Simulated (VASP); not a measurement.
# AlP (F-43m) in VASP: a series of runs

AlP is run at these levels: r2SCAN, HSE06, PBE-based screened hybrid with 35 % exact exchange, PBE-based screened hybrid with 10 % exact exchange; tasks: single point.

Everything below comes from runs of VASP 6.6.1. Logs are shortened: lines on timing, memory, paths and dates and some standing lists are left out, and cuts for length are marked.

### 1 The cell of the first run

Symmetry: F-43m, No. 216, cubic system. The conventional cell has a = 5.479 Å, b = 5.479 Å, c = 5.479 Å, α = 90.00°, β = 90.00°, γ = 90.00°. Within 3.1 Å of Al (site symmetry -43m) lie 4 P at 2.37 Å. Within 3.1 Å of P (site symmetry -43m) lie 4 Al at 2.37 Å.

### 2 Single point, r2SCAN

Contents of POSCAR:

```
AlP
1.0
    0.0000000000      2.7392572093      2.7392572093
    2.7392572093      0.0000000000      2.7392572093
    2.7392572093      2.7392572093      0.0000000000
Al P
1 1
Direct
    0.0000000000      0.0000000000      0.0000000000
    0.2500000000      0.2500000000      0.2500000000
```

Contents of INCAR.step1:

```
ALGO = Normal
EDIFF = 1E-5
ENCUT = 550
GGA = PE
GGA_COMPAT = False
ISMEAR = 1
LASPH = True
LCHARG = False
LREAL = False
LWAVE = True
NBANDS = 11
NELM = 120
PREC = Accurate
SIGMA = 0.5
```

Contents of INCAR.step2:

```
ALGO = Normal
EDIFF = 1E-6
ENCUT = 550
GGA_COMPAT = False
ISIF = 2
ISMEAR = 1
ISTART = 1
LASPH = True
LCHARG = False
LMIXTAU = True
LREAL = False
LWAVE = False
METAGGA = R2SCAN
NBANDS = 11
NELM = 120
PREC = Accurate
SIGMA = 0.5
```

Contents of KPOINTS:

```
k-points
0
Gamma
  6 6 6
```

Potentials or basis: VASP PAW PBE potentials, release 64 (Al, P).

On the command line:

```sh
> cat potpaw_PBE.64/Al/POTCAR potpaw_PBE.64/P/POTCAR > POTCAR
> cp INCAR.step1 INCAR
> mpirun -np 1 vasp_std > vasp.out
> cp INCAR.step2 INCAR
> mpirun -np 1 vasp_std > vasp.out
```

OUTCAR:

```text
EDIFF = 1E-6
   ENCUT = 550
   ISIF = 2
   ISMEAR = 1
   ISTART = 1
   LASPH = True
   LREAL = False
   METAGGA = R2SCAN
   NELM = 120
   PREC = Accurate

 ion  position               nearest neighbor table
   1  0.000  0.000  0.000-   2 2.37   2 2.37   2 2.37   2 2.37
   2  0.250  0.250  0.250-   1 2.37   1 2.37   1 2.37   1 2.37

  LATTYP: Found a face centered cubic cell.
 ALAT       =     5.4785144186

  Lattice vectors:

 A1 = (   0.0000000000,   2.7392572093,   2.7392572093)
 A2 = (   2.7392572093,   0.0000000000,   2.7392572093)
 A3 = (   2.7392572093,   2.7392572093,   0.0000000000)

Analysis of symmetry for initial positions (statically):
=====================================================================
 Subroutine PRICEL returns:
 Original cell was already a primitive cell.

 Routine SETGRP: Setting up the symmetry group for a
 face centered cubic supercell.

 Subroutine GETGRP returns: Found 24 space group operations
 (whereof 24 operations were pure point group operations)
 out of a pool of 48 trial point group operations.

The static configuration has the point symmetry T_d .

Analysis of symmetry for dynamics (positions and initial velocities):
=====================================================================
 Subroutine PRICEL returns:
 Original cell was already a primitive cell.

 Routine SETGRP: Setting up the symmetry group for a
 face centered cubic supercell.

 Subroutine GETGRP returns: Found 24 space group operations
 (whereof 24 operations were pure point group operations)
 out of a pool of 48 trial point group operations.

The dynamic configuration has the point symmetry T_d .

 Subroutine INISYM returns: Found 24 space group operations
 (whereof 24 operations are pure point group operations),
 and found     1 'primitive' translations

----------------------------------------------------------------------------------------

                                     Primitive cell

  volume of cell :      41.1082

  direct lattice vectors                    reciprocal lattice vectors
     0.000000000  2.739257209  2.739257209    -0.182531234  0.182531234  0.182531234
     2.739257209  0.000000000  2.739257209     0.182531234 -0.182531234  0.182531234
     2.739257209  2.739257209  0.000000000     0.182531234  0.182531234 -0.182531234

  length of vectors
     3.873894696  3.873894696  3.873894696     0.316153372  0.316153372  0.316153372

  position of ions in fractional coordinates (direct lattice)
     0.000000000  0.000000000  0.000000000
     0.250000000  0.250000000  0.250000000

  ion indices of the primitive-cell ions
   primitive index   ion index
                 1           1
                 2           2

----------------------------------------------------------------------------------------

 KPOINTS: k-points

Automatic generation of k-mesh.
 Grid dimensions read from file:
 generate k-points for:    6    6    6

 Generating k-lattice:

  Cartesian coordinates                     Fractional coordinates (reciprocal lattice)
    -0.030421872  0.030421872  0.030421872     0.166666667  0.000000000  0.000000000
     0.030421872 -0.030421872  0.030421872     0.000000000  0.166666667  0.000000000
     0.030421872  0.030421872 -0.030421872     0.000000000  0.000000000  0.166666667

  Length of vectors
     0.052692229  0.052692229  0.052692229

  Shift w.r.t. Gamma in fractional coordinates (k-lattice)
     0.000000000  0.000000000  0.000000000

 Subroutine IBZKPT returns following result:
 ===========================================

 Found     16 irreducible k-points:

 Following reciprocal coordinates:
            Coordinates               Weight
  0.000000  0.000000  0.000000      1.000000
  0.166667  0.000000  0.000000      8.000000
  0.333333  0.000000  0.000000      8.000000
  0.500000  0.000000  0.000000      4.000000
  0.166667  0.166667  0.000000      6.000000
  0.333333  0.166667  0.000000     24.000000
[... 8 lines left out ...]
 -0.333333  0.333333  0.166667     24.000000
 -0.333333  0.500000  0.166667     12.000000
   k-points           NKPTS =     16   k-points in BZ     NKDIM =     16   number of bands    NBANDS=     11
   number of dos      NEDOS =    301   number of ions     NIONS =      2
   total plane-waves  NPLWV =  27000
   dimension x,y,z NGX =    30 NGY =   30 NGZ =   30
   dimension x,y,z NGXF=    60 NGYF=   60 NGZF=   60
   ions per type =               1   1
   NGX,Y,Z   is equivalent  to a cutoff of  12.87, 12.87, 12.87 a.u.
   NGXF,Y,Z  is equivalent  to a cutoff of  25.75, 25.75, 25.75 a.u.
 SYSTEM =  unknown system
   PREC   = accura    normal or accurate (medium, high low for compatibility)
   ISTART =      1    job   : 0-new  1-cont  2-samecut
   ICHARG =      0    charge: 1-file 2-atom 10-const
   ISPIN  =      1    spin polarized calculation?
   LNONCOLLINEAR =      F non collinear calculations
   LSORBIT =      F    spin-orbit coupling
   LASPH  =      T    aspherical Exc in radial PAW
   ENCUT  =  550.0 eV  40.42 Ry    6.36 a.u.   7.41  7.41  7.41*2*pi/ulx,y,z
   NELM   =    120;   NELMIN=  2; NELMDL=  0     # of ELM steps
   EDIFF  = 0.1E-05   stopping-criterion for ELM
   LREAL  =      F    real-space projection
   EDIFFG = 0.1E-04   stopping-criterion for IOM
   NSW    =      0    number of steps for IOM
   IBRION =     -1    ionic relax: 0-MD 1-quasi-New 2-CG
   NFREE  =      0    steps in history (QN), initial steepest desc. (CG)
   ISIF   =      2    stress and relaxation
   ISYM   =      2    0-nonsym 1-usesym 2-fastsym
   POTIM  = 0.5000    time-step for ionic-motion
   TEBEG  =    0.0;   TEEND  =   0.0 temperature during run
   PSTRESS=    0.0 pullay stress
   NELECT =       8.0000    total number of electrons
   NUPDOWN=      -1.0000    fix difference up-down
   EMIN   =  10.00;   EMAX   =-10.00  energy-range for DOS
   EFERMI =   0.00;   METHOD = LEGACY
   ISMEAR =     1;   SIGMA  =   0.50  broadening in eV -4-tet -1-fermi 0-gaus
   EFERMI_NEDOS =   21; number of points for ismear=-14 and -15
   IALGO  =     38    algorithm
   IMIX   =      4    mixing-type and parameters
     AMIX     =   0.40;   BMIX     =  1.00
     AMIX_MAG =   1.60;   BMIX_MAG =  1.00
  volume/ion in A,a.u.               =      20.55       138.71
  Fermi-wavevector in a.u.,A,eV,Ry     =   0.948700  1.792782 12.245662  0.900031
  Thomas-Fermi vector in A             =   2.076913
   LORBIT       =      0    0 simple, 1 ext, 2 COOP (PROOUT), +10 PAW based schemes
   METAGGA = R2SCAN    functional components
   LHFCALC =     F    Hartree Fock is set to
   AEXX    =    0.0000 exact exchange contribution
   IVDW    =     0    specifies the selected vdW correction
   LEPSILON=     F    determine dielectric tensor
   LRPA    =     F    only Hartree local field effects (RPA)
 non-spin polarized calculation
 Methfessel and Paxton  Order N= 1 SIGMA  =   0.50
  energy-cutoff  :      550.00
  volume of cell :       41.11
 maximum number of plane-waves:      1243
 NGX is ok and might be reduce to    30

 number of electron       7.9999999 magnetization

 Free energy of the ion-electron system (eV)
  ---------------------------------------------------
  ext. energy  EPLUGINS =         0.00000000
  ---------------------------------------------------
  free energy    TOTEN  =       -17.19861081 eV

  energy without entropy =      -17.20935852  energy(sigma->0) =      -17.20219338

 E-fermi :   4.4575     XC(G=0):  -9.5893

 val. band max:        4.3174135337   @ k =   0.0000   0.0000   0.0000
 cond. band min:       6.2442254598   @ k =   0.5000   0.5000   0.0000
 fundamental gap:      1.9268119261
 Fermi energy:         4.4575443881

 k-point     1 :       0.0000    0.0000    0.0000
  band No.  band energies     occupation
      1      -7.6123      2.00000
      2       4.3174      1.45433
      3       4.3174      1.45433
      4       4.3174      1.45433
      5       8.2267     -0.00000
      6       9.2770     -0.00000
      7       9.2770     -0.00000
      8       9.2770     -0.00000
      9      13.6145     -0.00000
     10      13.6145     -0.00000
     11      15.4358      0.00000

 k-point     2 :       0.1667    0.0000    0.0000
  band No.  band energies     occupation
      1      -7.2996      2.00000
      2       2.4484      2.00000
      3       4.0704      1.96640
      4       4.0704      1.96640
      5       8.4419     -0.00000
      6       9.7280     -0.00000
      7       9.7280     -0.00000
      8      10.5139     -0.00000
      9      12.9887     -0.00000
     10      12.9887     -0.00000
     11      15.9544      0.00000

 k-point     3 :       0.3333    0.0000    0.0000
  band No.  band energies     occupation
      1      -6.4888      2.00000
      2      -0.0863      2.00000
      3       3.6874      2.05164
      4       3.6874      2.05164
      5       7.8458     -0.00000
      6       9.7753     -0.00000
      7       9.7753     -0.00000
      8      12.8891     -0.00000
      9      13.9918     -0.00000
     10      13.9918     -0.00000
     11      15.4025      0.00000

 k-point     4 :       0.5000    0.0000    0.0000
  band No.  band energies     occupation
      1      -5.8922      2.00000
      2      -1.3095      2.00000
      3       3.5316      2.02504
      4       3.5316      2.02504
      5       7.6030     -0.00000
      6       9.5356     -0.00000
      7       9.5356     -0.00000
      8      13.2350     -0.00000
      9      16.4518      0.00000
     10      16.4518      0.00000
     11      16.9946      0.00000
[... 127 lines left out ...]
 k-point    14 :       0.5000    0.3333    0.1667
  band No.  band energies     occupation
      1      -5.8481      2.00000
      2      -0.1698      2.00000
      3       1.6035      2.00000
      4       2.7037      2.00001
      5       8.5638     -0.00000
      6       9.5971     -0.00000
      7      10.3080     -0.00000
      8      13.1108     -0.00000
      9      14.2908     -0.00000
     10      16.5668      0.00000
     11      18.4801      0.00000

 k-point    15 :      -0.3333    0.3333    0.1667
  band No.  band energies     occupation
      1      -5.3816      2.00000
      2      -0.7491      2.00000
      3       1.1419      2.00000
      4       2.3061      2.00000
      5       8.7551     -0.00000
      6       9.7571     -0.00000
      7      11.7304     -0.00000
      8      12.5036     -0.00000
      9      13.8449     -0.00000
     10      17.0216      0.00000
     11      18.0015      0.00000

 k-point    16 :      -0.3333    0.5000    0.1667
  band No.  band energies     occupation
      1      -5.1763      2.00000
      2      -0.8013      2.00000
      3       1.3522      2.00000
      4       1.6165      2.00000
      5       8.0019     -0.00000
      6       9.0520     -0.00000
      7      12.5510     -0.00000
      8      12.8875     -0.00000
      9      16.3811      0.00000
     10      16.9420      0.00000
     11      18.4495      0.00000

------------------------ aborting loop because EDIFF is reached ----------------------------------------

  FORCE on cell =-STRESS in cart. coord.  units (eV):
  Direction    XX          YY          ZZ          XY          YZ          ZX
  --------------------------------------------------------------------------------------
  -------------------------------------------------------------------------------------
  Total       -0.0736548     -0.0736548     -0.0736548     -0.0000000      0.0000000     -0.0000000
  in kB       -2.8706713     -2.8706713     -2.8706713     -0.0000000      0.0000000     -0.0000000
  external PRESSURE =      -2.8706713 kB  Pullay stress =       0.0000000 kB

 VOLUME and BASIS-vectors are now :
 -----------------------------------------------------------------------------
  energy-cutoff  :      550.00
  volume of cell :       41.11
      direct lattice vectors                 reciprocal lattice vectors
     0.000000000  2.739257209  2.739257209    -0.182531234  0.182531234  0.182531234
     2.739257209  0.000000000  2.739257209     0.182531234 -0.182531234  0.182531234
     2.739257209  2.739257209  0.000000000     0.182531234  0.182531234 -0.182531234

 POSITION                                       TOTAL-FORCE (eV/Angst)
 -----------------------------------------------------------------------------------
      0.00000      0.00000      0.00000        -0.000000      0.000000     -0.000000
      1.36963      1.36963      1.36963         0.000000     -0.000000      0.000000
 -----------------------------------------------------------------------------------
    total drift:                               -0.000000     -0.000000     -0.000000

  FREE ENERGIE OF THE ION-ELECTRON SYSTEM (eV)
  ---------------------------------------------------
  free  energy   TOTEN  =       -17.1986108055 eV

  energy  without entropy=      -17.2093585236  energy(sigma->0) =      -17.20219338
```

Wall time 39 s (1 thread of Intel Xeon Platinum 8259CL at 2.50GHz (Skylake/Cascade Lake), shared host); peak memory 0.16 GiB.

What came out:

```yaml
Free_energy: -17.1986 eV
Pressure: -0.3 GPa
Band_gap_on_the_k_mesh: 1.93 eV (least direct gap 3.91 eV)
```

Caveat: the PAW data sets were made with another functional, which shifts forces and pressure a little. A k mesh can miss the band edges.

[end of part 1 of 2]
